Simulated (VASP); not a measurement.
# ZnMo59S119 (a cell with a defect) in VASP: single point with PBE

Aim: the single point of ZnMo59S119 (a cell with a defect) with PBE.

Program: VASP 6.6.1. These are calculated values, not measurements. Logs are shortened: lines on timing, memory, paths and dates and some standing lists are left out, and cuts for length are marked.

## (1) The cell of the first run

The cell holds a defect, 179 atoms: a = 15.612 Å, b = 16.224 Å, c = 12.083 Å, α = 90.00°, β = 90.00°, γ = 90.00°.

## (2) Single point, PBE

File INCAR:

```
SYSTEM = ZnMo59S119
PREC     = Accurate       ! precision mode
ENCUT    = 400            ! plane-wave cutoff, eV
EDIFF    = 1E-6           ! SCF threshold, eV
ISMEAR   = -1             ! smearing method
SIGMA    = 0.01           ! smearing width, eV
LREAL    = Auto         
LASPH    = .True.         ! aspherical terms in the spheres
NELM     = 120            ! most SCF steps
ALGO     = Normal         ! electronic algorithm
ISIF     = 2              ! what is computed and relaxed
LWAVE    = .False.        ! write WAVECAR
LCHARG   = .False.        ! write CHGCAR
GGA      = PE             ! functional
NBANDS   = 871            ! bands
GGA_COMPAT= .False.      
LUSENCCL = .False.
```

File KPOINTS:

```
regular mesh
0
Gamma
  1 1 1
  0 0 0
```

File POSCAR:

```
ZnMo59S119
1.0
   15.6116446600      0.0000001400      0.0000000000
   -0.0000001500     16.2240970400      0.0000000000
    0.0000000000      0.0000000000     12.0827026900
Mo S Zn
59 119 1
Direct
   -0.0008781244      0.2225323228      0.2504511679
    0.0996554842      0.0558634471      0.2504423950
   -0.0006926229      0.1114759111      0.7504041300
    0.0992357356      0.2781155694      0.7504042128
    0.0015006160      0.5563927519      0.2504514162
    0.0981767195      0.3890660276      0.2504475263
[... 171 lines left out ...]
    0.9013216383      0.9454925495      0.1197343042
    0.6431569062      0.5317526694      0.2504589476
```

Potentials or basis: VASP PAW PBE potentials, release 64 (Mo_sv, S, Zn).

On the command line:

```sh
$ cat potpaw_PBE.64/Mo_sv/POTCAR potpaw_PBE.64/S/POTCAR potpaw_PBE.64/Zn/POTCAR > POTCAR
$ mpirun -np 1 vasp_gam > vasp.out
```

OUTCAR:

```text
SYSTEM = ZnMo59S119
   PREC = Accurate
   ENCUT = 400
   EDIFF = 1E-6
   ISMEAR = -1
   LREAL = Auto
   LASPH = .True.
   NELM = 120
   ISIF = 2
   GGA = PE

 ion  position               nearest neighbor table
   1  0.999  0.223  0.250-  67 2.39  63 2.39  66 2.39  62 2.39 158 2.39 162 2.39  48 3.10  13 3.11
                            49 3.11   6 3.11   2 3.13  53 3.13
   2  0.100  0.056  0.250-  90 2.39  86 2.39  83 2.39  79 2.39  62 2.39  66 2.39   9 3.10  13 3.11
                            14 3.11  49 3.11  21 3.12   1 3.13
   3  0.999  0.111  0.750- 160 2.39 156 2.39  60 2.39  64 2.39  65 2.39  61 2.39  59 3.12   4 3.12
                            15 3.12  50 3.12  12 3.12  51 3.13
   4  0.099  0.278  0.750-  60 2.39  64 2.39  88 2.39  84 2.39  73 2.39  69 2.39  16 3.12   3 3.12
                            19 3.12   7 3.12  15 3.12  51 3.12
   5  0.002  0.556  0.250- 166 2.38 170 2.38  75 2.39  71 2.39  74 2.40  70 2.40  52 3.05  17 3.07
                             6 3.11  10 3.11  57 3.13  53 3.15
   6  0.098  0.389  0.250-  98 2.38  94 2.38  74 2.39  70 2.39  67 2.39  63 2.39   5 3.11   1 3.11
                            18 3.11  53 3.11  13 3.13  17 3.13
   7  0.999  0.445  0.750-  72 2.39  68 2.39  73 2.39  69 2.39 164 2.39 168 2.39  51 3.12   8 3.12
                            55 3.12   4 3.12  19 3.12  54 3.12
   8  0.099  0.611  0.750-  81 2.39  77 2.39  72 2.39  68 2.39  96 2.39  92 2.39  19 3.12   7 3.12
                            23 3.12  11 3.12  20 3.12  55 3.13
   9  0.001  0.890  0.250-  83 2.39  79 2.39  82 2.39  78 2.39 174 2.39 178 2.39  57 3.09   2 3.10
[... 25 lines left out ...]
  22  0.302  0.721  0.250- 106 2.40 102 2.40 125 2.40 129 2.40  95 2.40  99 2.40  33 3.12  34 3.12
                            29 3.12  17 3.13  10 3.14  21 3.16
  23  0.199  0.778  0.750-  77 2.39  81 2.39 100 2.39 104 2.39 105 2.39 101 2.39  24 3.12  20 3.12
                             8 3.12  11 3.12  35 3.12  12 3.12
  24  0.299  0.945  0.750- 104 2.39 100 2.39  85 2.39  89 2.39 127 2.39 123 2.39  23 3.12  36 3.12
                            12 3.12  27 3.12  35 3.12  15 3.13
  25  0.398  0.220  0.250- 111 2.38 115 2.38 114 2.38 110 2.38  91 2.40  87 2.40  30 3.06  14 3.09
                            26 3.10  13 3.12  37 3.13  18 3.14
  26  0.499  0.055  0.250- 130 2.38 126 2.38 137 2.39 133 2.39 110 2.39 114 2.39  37 3.09  25 3.10
                            44 3.11  33 3.11  14 3.12  38 3.14
  27  0.399  0.111  0.750- 112 2.39 108 2.39  89 2.39  85 2.39 109 2.39 113 2.39  15 3.12  16 3.12
                            39 3.12  28 3.12  24 3.12  36 3.12
  28  0.499  0.278  0.750- 131 2.39 135 2.39 120 2.39 117 2.39 108 2.39 112 2.39  31 3.12  39 3.12
                            42 3.12  40 3.12  16 3.12  27 3.12
  29  0.392  0.549  0.250- 122 2.21  99 2.35 121 2.35  95 2.35 118 2.36  18 3.01  17 3.03  22 3.12
                            30 3.13  34 3.43
  30  0.495  0.384  0.250- 115 2.38 111 2.38 118 2.39 121 2.39 145 2.40 141 2.40  25 3.06  18 3.08
                            37 3.12  29 3.13  41 3.17
  31  0.399  0.445  0.750- 120 2.39 117 2.39  93 2.39  97 2.39 119 2.39 116 2.39  42 3.12  28 3.12
                            20 3.12  19 3.12  32 3.12  16 3.12
  32  0.500  0.611  0.750- 139 2.39 143 2.39 128 2.39 124 2.39 119 2.39 116 2.39  42 3.12  43 3.12
                            35 3.12  20 3.12  46 3.12  31 3.12
  33  0.397  0.890  0.250- 107 2.38 103 2.38 130 2.40 126 2.40 125 2.40 129 2.40  34 3.04  21 3.08
                            14 3.09  26 3.11  22 3.12  44 3.17
  34  0.502  0.732  0.250- 122 2.21 153 2.35 149 2.35 129 2.36 125 2.36  44 2.99  33 3.04  22 3.12
                            45 3.13  29 3.43
  35  0.400  0.778  0.750- 105 2.39 101 2.39 123 2.39 127 2.39 124 2.39 128 2.39  20 3.12  46 3.12
                            32 3.12  23 3.12  36 3.12  24 3.12
  36  0.499  0.945  0.750- 151 2.39 147 2.39 109 2.39 113 2.39 127 2.39 123 2.39  24 3.12  47 3.12
                            46 3.12  27 3.12  35 3.12  39 3.12
  37  0.599  0.220  0.250- 137 2.38 133 2.38 138 2.40 134 2.40 111 2.40 115 2.40  41 3.04  26 3.09
                            38 3.09  30 3.12  25 3.13  48 3.14
  38  0.700  0.056  0.250- 154 2.38 150 2.38 161 2.39 157 2.39 137 2.40 133 2.40  37 3.09  44 3.10
                            48 3.10  56 3.11  49 3.13  26 3.14
  39  0.599  0.112  0.750- 132 2.39 136 2.39 113 2.39 109 2.39 135 2.39 131 2.39  28 3.12  27 3.12
                            40 3.12  47 3.12  36 3.12  50 3.12
  40  0.699  0.278  0.750- 135 2.39 131 2.39 144 2.39 140 2.39 155 2.39 159 2.39  42 3.12  54 3.12
                            51 3.12  28 3.12  50 3.12  39 3.12
  41  0.698  0.381  0.250- 134 2.36 138 2.36 145 2.42 141 2.42 165 2.43 169 2.43 179 2.59  37 3.04
                            48 3.05  53 3.14  30 3.17  52 3.38
  42  0.599  0.445  0.750- 120 2.39 117 2.39 140 2.39 144 2.39 139 2.40 143 2.40  32 3.12  31 3.12
                            40 3.12  54 3.12  28 3.12  43 3.13
  43  0.699  0.612  0.750- 152 2.39 148 2.39 163 2.39 167 2.39 139 2.40 143 2.40  32 3.12  46 3.12
[... 150 lines left out ...]
 177  0.803  0.781  0.120-  56 2.38  45 2.38  57 2.40
 178  0.901  0.945  0.120-  56 2.38  49 2.39   9 2.39
 179  0.643  0.532  0.250- 122 2.15 146 2.35 142 2.35 145 2.36 141 2.36  52 2.59  41 2.59

  LATTYP: Found a simple orthorhombic cell.
 ALAT       =    12.0827026900
 B/A-ratio  =     1.2920656132
 C/A-ratio  =     1.3427539729

  Lattice vectors:

 A1 = (   0.0000000000,   0.0000000000,  12.0827026900)
 A2 = (  15.6116446600,   0.0000001400,   0.0000000000)
 A3 = (  -0.0000001500,  16.2240970400,   0.0000000000)

Analysis of symmetry for initial positions (statically):
[... 47 lines left out ...]
     0.099655484  0.055863447  0.250442395
     0.999307377  0.111475911  0.750404130
     0.099235736  0.278115569  0.750404213
     0.001500616  0.556392752  0.250451416
     0.098176720  0.389066028  0.250447526
[... 104 lines left out ...]
     0.497566413  0.274031764  0.380958558
     0.399107088  0.222543661  0.880503003
   k-points           NKPTS =      1   k-points in BZ     NKDIM =      1   number of bands    NBANDS=    871
   number of dos      NEDOS =    301   number of ions     NIONS =    179
   total plane-waves  NPLWV = 933120
   dimension x,y,z NGX =   108 NGY =  108 NGZ =   80
   dimension x,y,z NGXF=   216 NGYF=  216 NGZF=  160
   ions per type =              59 119   1
   NGX,Y,Z   is equivalent  to a cutoff of  11.50, 11.07, 11.01 a.u.
   NGXF,Y,Z  is equivalent  to a cutoff of  23.00, 22.13, 22.01 a.u.
 SYSTEM =  ZnMo59S119
   PREC   = accura    normal or accurate (medium, high low for compatibility)
   ISTART =      0    job   : 0-new  1-cont  2-samecut
   ICHARG =      2    charge: 1-file 2-atom 10-const
   ISPIN  =      1    spin polarized calculation?
   LNONCOLLINEAR =      F non collinear calculations
   LSORBIT =      F    spin-orbit coupling
   LASPH  =      T    aspherical Exc in radial PAW
   ENCUT  =  400.0 eV  29.40 Ry    5.42 a.u.  25.46 26.46 19.70*2*pi/ulx,y,z
   NELM   =    120;   NELMIN=  2; NELMDL= -5     # of ELM steps
   EDIFF  = 0.1E-05   stopping-criterion for ELM
   LREAL  =      T    real-space projection
   EDIFFG = 0.1E-04   stopping-criterion for IOM
   NSW    =      0    number of steps for IOM
   IBRION =     -1    ionic relax: 0-MD 1-quasi-New 2-CG
   NFREE  =      0    steps in history (QN), initial steepest desc. (CG)
   ISIF   =      2    stress and relaxation
   ISYM   =      2    0-nonsym 1-usesym 2-fastsym
   POTIM  = 0.5000    time-step for ionic-motion
   TEBEG  =    0.0;   TEEND  =   0.0 temperature during run
   PSTRESS=    0.0 pullay stress
   NELECT =    1552.0000    total number of electrons
   NUPDOWN=      -1.0000    fix difference up-down
   EMIN   =  10.00;   EMAX   =-10.00  energy-range for DOS
   EFERMI =   0.00;   METHOD = LEGACY
   ISMEAR =    -1;   SIGMA  =   0.01  broadening in eV -4-tet -1-fermi 0-gaus
   EFERMI_NEDOS =   21; number of points for ismear=-14 and -15
   IALGO  =     38    algorithm
   IMIX   =      4    mixing-type and parameters
     AMIX     =   0.40;   BMIX     =  1.00
     AMIX_MAG =   1.60;   BMIX_MAG =  1.00
  volume/ion in A,a.u.               =      17.10       115.38
  Fermi-wavevector in a.u.,A,eV,Ry     =   1.305512  2.467061 23.189259  1.704362
  Thomas-Fermi vector in A             =   2.436376
   LORBIT       =      0    0 simple, 1 ext, 2 COOP (PROOUT), +10 PAW based schemes
   GGA     = PE    functional components
   LHFCALC =     F    Hartree Fock is set to
   AEXX    =    0.0000 exact exchange contribution
   IVDW    =     0    specifies the selected vdW correction
   LEPSILON=     F    determine dielectric tensor
   LRPA    =     F    only Hartree local field effects (RPA)
 non-spin polarized calculation
  energy-cutoff  :      400.00
  volume of cell :     3060.37
 maximum number of plane-waves:     27791
 NGX is ok and might be reduce to   108
   NGX = 51   NGY = 53   NGZ = 39

 number of electron    1552.0000424 magnetization

 Free energy of the ion-electron system (eV)
  ---------------------------------------------------
  ext. energy  EPLUGINS =         0.00000000
  ---------------------------------------------------
  free energy    TOTEN  =     -1281.85770285 eV

  energy without entropy =    -1281.85652952  energy(sigma->0) =    -1281.85711619

 E-fermi :   8.0443     XC(G=0): -11.0568

 val. band max:        7.9904865299   @ k =   0.0000   0.0000   0.0000
 cond. band min:       8.0980380906   @ k =   0.0000   0.0000   0.0000
 fundamental gap:      0.1075515607
 Fermi energy:         8.0442623127

 k-point     1 :       0.0000    0.0000    0.0000
  band No.  band energies     occupation
      1     -53.5087      2.00000
      2     -53.4974      2.00000
      3     -53.4962      2.00000
      4     -53.4950      2.00000
      5     -53.4932      2.00000
      6     -53.4853      2.00000
[... 780 lines left out ...]
    787       9.1102      0.00000
    788       9.1786      0.00000
 [bands above 788 left out]

------------------------ aborting loop because EDIFF is reached ----------------------------------------

  FORCE on cell =-STRESS in cart. coord.  units (eV):
  Direction    XX          YY          ZZ          XY          YZ          ZX
  --------------------------------------------------------------------------------------
  -------------------------------------------------------------------------------------
  Total      142.5744081    146.8775082     86.6716720      3.8984562     -0.0021699     -0.0137244
  in kB       74.6412455     76.8940253     45.3747740      2.0409387     -0.0011360     -0.0071851
  external PRESSURE =      65.6366816 kB  Pullay stress =       0.0000000 kB

 VOLUME and BASIS-vectors are now :
 -----------------------------------------------------------------------------
  energy-cutoff  :      400.00
  volume of cell :     3060.37
      direct lattice vectors                 reciprocal lattice vectors
    15.611644660  0.000000140  0.000000000     0.064054750  0.000000001 -0.000000000
    -0.000000150 16.224097040  0.000000000    -0.000000001  0.061636712  0.000000000
     0.000000000  0.000000000 12.082702690     0.000000000 -0.000000000  0.082762940

 POSITION                                       TOTAL-FORCE (eV/Angst)
 -----------------------------------------------------------------------------------
     15.59794      3.61039      3.02613        -0.003763     -0.000877      0.000115
      1.55579      0.90633      3.02602        -0.004600     -0.002186      0.000344
     15.60083      1.80860      9.06691         0.001299     -0.000644     -0.000347
      1.54923      4.51217      9.06691         0.001590      0.000464     -0.000034
      0.02343      9.02697      3.02613        -0.002719     -0.002457     -0.000455
      1.53270      6.31225      3.02608         0.005014     -0.000220     -0.000453
[... 171 lines left out ...]
     14.07111     15.33976      1.44671         0.003804      0.001032      0.011642
     10.04074      8.62721      3.02622        -0.023551     -0.016425      0.006076
 -----------------------------------------------------------------------------------
    total drift:                               -0.004154     -0.012924      0.000539

  FREE ENERGIE OF THE ION-ELECTRON SYSTEM (eV)
  ---------------------------------------------------
  free  energy   TOTEN  =     -1281.8577028524 eV

  energy  without entropy=    -1281.8565295248  energy(sigma->0) =    -1281.85711619
```

Run time: 8.7 min. Hardware: 1 × NVIDIA H100 80GB with 1 thread of AMD EPYC 7R13 (Zen 3), shared host; peak memory 2.5 GiB.

What came out:

| Property | Result |
| --- | --- |
| Free energy | -1281.8577 eV |
| Pressure | 6.6 GPa |
| Largest force | 0.065 eV/Å |

Levels at points of the mesh, in eV from the Fermi level:
```
           k point  band 773  band 774  band 775  band 776  band 777  band 778  band 779  band 780
(0.00, 0.00, 0.00)     -0.45     -0.38     -0.20     -0.05      0.05      0.24      0.79      0.80
```

Caveat: the k points lie up to 0.52 Å⁻¹ apart.
